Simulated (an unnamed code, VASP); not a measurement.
MgMo in VASP and in the unnamed code

```
Mg Mo
1.0
     1.40785   -0.81282    4.87623
     0.00000    1.62565    4.87623
    -1.40785   -0.81282    4.87623
Mg Mo
1 1
Cartesian
  0.0000 0.0000 0.0000
  0.0000 0.0000 7.3143
```

Alike in both runs: task electric field gradients; functional PBEsol; k mesh 13 × 13 × 13; occupations fermi-dirac, width 0.03 eV; no spin polarisation.

|  | VASP | unnamed code |
| --- | --- | --- |
| version | VASP 6.6.1 | unnamed code |
| potentials or method | VASP PAW PBE potentials, release 64 (Mg, Mo_sv), cutoff 520 eV | all-electron PAW with datasets made for the crystal, scalar-relativistic |

The unnamed code gave:

| Property | Result |
| --- | --- |
| pressure (GPa) | 0.0 |
| traceless stress, the component that is largest in VASP (GPa) | 0.01 |
| size of Vzz on the site where it differs most (V/Å²) | 18.1 |

Q: What did VASP give for the same quantities?

A: Pressure (GPa): 0.2; traceless stress, the component that is largest in VASP (GPa): -0.08; size of Vzz on the site where it differs most (V/Å²): 12.9.

VASP's potentials were made for PBE, not for PBEsol. The unnamed code ran all-electron here, and VASP with PAW potentials.

How long it took:

|  | VASP | unnamed code |
| --- | --- | --- |
| wall time | not given | 76 s |
| run on | 1 core | 1 thread |
| processor | Intel Xeon Platinum 8259CL (Skylake/Cascade Lake) | Intel Xeon at 2.5 GHz (Skylake/Cascade Lake) |
| launch command | `mpirun -np 1 vasp_std > vasp.out` | `dft run input.yaml --threads 1 --pin off --max-ram 2048MiB --backend cpu --events-out ev --progress --plain --runs-dir out` |

Each time is that of a single run on a host shared with other jobs, which can slow it. A time includes anything else that the run computed. The unnamed code was a development build.
